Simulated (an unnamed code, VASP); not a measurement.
**TiAl: VASP beside the unnamed code**

The input INCAR:

```
SYSTEM = TiAl
PREC = Accurate
ENCUT = 500
EDIFF = 1E-6
ISMEAR = 0
SIGMA = 0.15
LREAL = .False.
LASPH = .True.
NELM = 120
ALGO = Normal
ISIF = 2
LWAVE = .False.
LCHARG = .False.
GGA = PS
NBANDS = 14
GGA_COMPAT = .False.
```

Contents of KPOINTS:

```
Automatic mesh
0
Gamma
  20 20 20
  0 0 0
```

File POSCAR:

```
TiAl
1.0
    3.1564740774      0.0000000000      0.0000000000
    0.0000000000      3.1564740774      0.0473471112
    0.0000000000      0.0473471112      3.1564740774
Ti Al
1 1
Direct
    0.0000000000      0.0000000000      0.0000000000
    0.5000000000      0.5000000000      0.5000000000
```

Input for the unnamed code:

```yaml
crystal:
  lattice:
    - [3.1564740774, 0.0, 0.0]
    - [0.0, 3.1564740774, 0.0473471112]
    - [0.0, 0.0473471112, 3.1564740774]
  atoms:
    - { symbol: Ti, position: [0.0, 0.0, 0.0] }
    - { symbol: Al, position: [0.5, 0.5, 0.5] }
basis:
  ecutwfc: 420
kpoints:
  mp_grid: { grid: [20, 20, 20] }
hamiltonian:
  xc: pbesol
scf:
  occupations: { method: gaussian, width: 0.15 }
  algorithm: density_mixing
  mixing: { algorithm: msr1, beta: 0.05, ndim: 4 }
output:
  forces: true
  eigenvalues: true
  stress: true
```

Alike in both runs: task single point; functional PBEsol; k mesh 20 × 20 × 20; occupations gaussian, width 0.15 eV; no spin polarisation.

```csv
,VASP,unnamed code
version,VASP 6.6.1,unnamed code
potentials or method,"VASP PAW PBE potentials, release 64 (Ti_sv, Al)","scalar-relativistic, plane waves, PAW"
plane-wave cutoff (eV),500,420
valence electrons in the cell,15,15
```

|  | VASP | unnamed code | unnamed code less VASP |
| --- | --- | --- | --- |
| gap on the k mesh at the Fermi level (eV) | none | none | - |
| pressure (GPa) | 0.1 | 0.1 | +0.02 |
| traceless stress, the component that is largest in VASP (GPa) | -2.25 | -2.24 | +0.009 |

VASP's potentials were made for PBE, not for PBEsol. A gap of «none» marks a metal or a gap that the smearing closes. With one functional, cell and mesh, what is left measures potentials, basis and numerics.

Time and hardware:

|  | VASP | unnamed code |
| --- | --- | --- |
| wall time | not given | 11 s |
| run on | 1 core | 1 thread |
| processor | virtual AMD Turin | AMD EPYC 9R45 (Zen 5) |
| launch command | `mpirun -np 1 vasp_std > vasp.out` | `dft run input.yaml --threads 1 --pin off --max-ram 2560MiB --backend cpu --events-out ev --progress --plain --runs-dir out` |

Each time is that of a single run on a shared host, so it is rough. A run may also have computed things that aren't shown. The unnamed code was a development build. These times show the scale of the cost.
